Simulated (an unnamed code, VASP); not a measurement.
Two plane-wave programs on ZrGaO

POSCAR

```
ZrGaO
1.0
    3.5928690000      0.0000000000      0.0000000000
    0.0000000000      3.5928690000      0.0000000000
    0.0000000000      0.0000000000      8.0941620000
Zr O Ga
2 2 2
Direct
    0.0000000000      0.5000000000      0.2700000000
    0.5000000000      0.0000000000      0.7300000000
    0.0000000000      0.5000000000      0.6250000000
    0.5000000000      0.0000000000      0.3750000000
    0.0000000000      0.0000000000      0.0000000000
    0.5000000000      0.5000000000      0.0000000000
```

Contents of INCAR.step1:

```
PREC     = Accurate       # precision mode
ENCUT    = 520            # plane-wave cutoff, eV
ISMEAR   = -1             # smearing method
SIGMA    = 0.1            # smearing width, eV
LREAL    = F              # projectors in reciprocal space
LASPH    = T              # aspherical terms in the spheres
NELM     = 100            # most SCF steps
NBANDS   = 40             # bands
GGA      = PE             # functional
ALGO     = Normal         # electronic algorithm
EDIFF    = 1E-4           # SCF threshold, eV
LWAVE    = T              # write WAVECAR
LCHARG   = F              # write CHGCAR
```

Contents of INCAR.step2:

```
PREC     = Accurate       # precision mode
ENCUT    = 520            # plane-wave cutoff, eV
EDIFF    = 1E-6           # SCF threshold, eV
ISMEAR   = -1             # smearing method
SIGMA    = 0.1            # smearing width, eV
LREAL    = F              # projectors in reciprocal space
LASPH    = T              # aspherical terms in the spheres
NELM     = 100            # most SCF steps
ALGO     = Normal         # electronic algorithm
ISIF     = 2              # what is computed and relaxed
LWAVE    = F              # write WAVECAR
LCHARG   = F              # write CHGCAR
METAGGA  = R2SCAN         # meta-GGA
LMIXTAU  = T            
NBANDS   = 40             # bands
ISTART   = 1
```

File KPOINTS:

```
regular mesh
0
Gamma
  9 9 4
```

Input for the unnamed code:

```yaml
crystal:
  lattice:
    - [3.592869, 0.0, 0.0]
    - [0.0, 3.592869, 0.0]
    - [0.0, 0.0, 8.094162]
  atoms:
    - { symbol: Zr, position: [0.0, 0.5, 0.27] }
    - { symbol: Zr, position: [0.5, 0.0, 0.73] }
    - { symbol: O, position: [0.0, 0.5, 0.625] }
    - { symbol: O, position: [0.5, 0.0, 0.375] }
    - { symbol: Ga, position: [0.0, 0.0, 0.0] }
    - { symbol: Ga, position: [0.5, 0.5, 0.0] }
  symmetry: { tolerance: 0.0003 }
kpoints:
  mp_grid: { grid: [9, 9, 4], shift: [0, 0, 0] }
  band_path:
    path:
      - [0.0, 0.0, 0.0]
      - [0.0, 0.5, 0.0]
      - [0.5, 0.5, 0.0]
      - [0.0, 0.0, 0.0]
      - [0.0, 0.0, 0.5]
      - [0.0, 0.5, 0.5]
      - [0.5, 0.5, 0.5]
      - [0.0, 0.0, 0.5]
      - [0.0, 0.5, 0.0]
      - [0.0, 0.5, 0.5]
      - [0.5, 0.5, 0.0]
    npoints: 6
magnetization:
  spin_polarized: false
scf:
  occupations: { method: fermi_dirac }
  lower_state_search: "off"
  max_iter: 200
hamiltonian:
  pseudopotentials: { kind: paw }
  xc: r2scan
basis:
  ecutwfc: 500
  fft_grid_basis: typed
output:
  forces: true
  stress: true
  eigenvalues: true
  bader: true
  populations: true
  elf: true
  write_potential: true
  volumetric_format: npy
  dos:
    e_range: [-12, 8]
    de: 0.05
    projected: { site_lists: { Ga: [Ga], O: [O], Zr: [Zr] } }
checkpoint:
  read: saved_state
```

Alike in both runs: task single point; functional r2SCAN; k mesh 9 × 9 × 4; no spin polarisation.

|  | VASP | unnamed code |
| --- | --- | --- |
| version | VASP 6.6.1 | unnamed code |
| potentials or method | VASP PAW PBE potentials, release 64 (Zr_sv, O, Ga_d) | PAW plane waves |
| plane-wave cutoff (eV) | 520 | 500 |
| occupations | fermi-dirac, width 0.1 eV | fermi-dirac |
| valence electrons in the cell | 62 | 62 |

```csv
,VASP,unnamed code,unnamed code less VASP
pressure (GPa),-17.6,-17.6,-0.02
"traceless stress, the component that is largest in VASP (GPa)",11.27,11.31,+0.043
rms of the force components (eV/Å),1.619,1.618,-0.0010
```

VASP's potentials were made for PBE, not for r2SCAN. Atom by atom the forces differ by 0.002 eV/Å (rms over components).
